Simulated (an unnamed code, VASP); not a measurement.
## Al2Ga3N5 in VASP and in the unnamed code

```
Al Ga N
1.0
     3.12669    0.00000    0.00000
    -1.56335    2.70780    0.00000
     0.00000    0.00000   25.32112
Al Ga N
4 6 10
Direct
  0.33333 0.66667 0.60872
  0.66667 0.33333 0.70600
  0.33333 0.66667 0.80322
  0.66667 0.33333 0.90037
  0.33333 0.66667 0.00033
  0.66667 0.33333 0.10208
  0.33333 0.66667 0.20388
  0.66667 0.33333 0.30567
  0.33333 0.66667 0.40746
  0.66667 0.33333 0.50937
  0.33333 0.66667 0.07687
  0.66667 0.33333 0.17866
  0.33333 0.66667 0.28045
  0.66667 0.33333 0.38224
  0.33333 0.66667 0.48402
  0.66667 0.33333 0.58612
  0.33333 0.66667 0.68303
  0.66667 0.33333 0.78026
  0.33333 0.66667 0.87749
  0.66667 0.33333 0.97473
```

Alike in both runs: functional LDA; k mesh 8 × 8 × 1; no spin polarisation.

The unnamed code relaxed the structure, and its values are those at the end. VASP's run is a single point on that final structure, the one shown.

|  | VASP | unnamed code |
| --- | --- | --- |
| version | VASP 6.6.1 | unnamed code |
| potentials or method | VASP PAW LDA potentials, release 64 (Al, Ga_d, N_h) | scalar-relativistic, plane waves, PAW |
| plane-wave cutoff (eV) | 1330 | 420 |
| occupations | gaussian, width 0.01 eV | fixed |
| valence electrons in the cell | 140 | 140 |

```csv
,VASP,unnamed code,unnamed code less VASP
gap on the k mesh at the Fermi level (eV),2.40,2.39,-0.010
least direct gap on the mesh (eV),2.40,2.39,-0.010
pressure (GPa),0.8,0.0,-0.78
rms of the force components (eV/Å),0.006,0.000,-0.0054
```

LDA's correlation is that of Perdew and Zunger in VASP and of Perdew and Wang (1992) in the unnamed code.

Time and hardware:

- unnamed code: 23 s of wall time on 4 threads of an Intel Xeon 6975P-C (Granite Rapids), started by `dft run input.yaml --threads 4 --pin off --max-ram 12288MiB --backend cpu --events-out ev --progress --plain --runs-dir out`.

Each run was timed once on a host shared with other jobs, which can slow it. The unnamed code's time covers its whole relaxation, of 9 steps. The unnamed code was a development build.
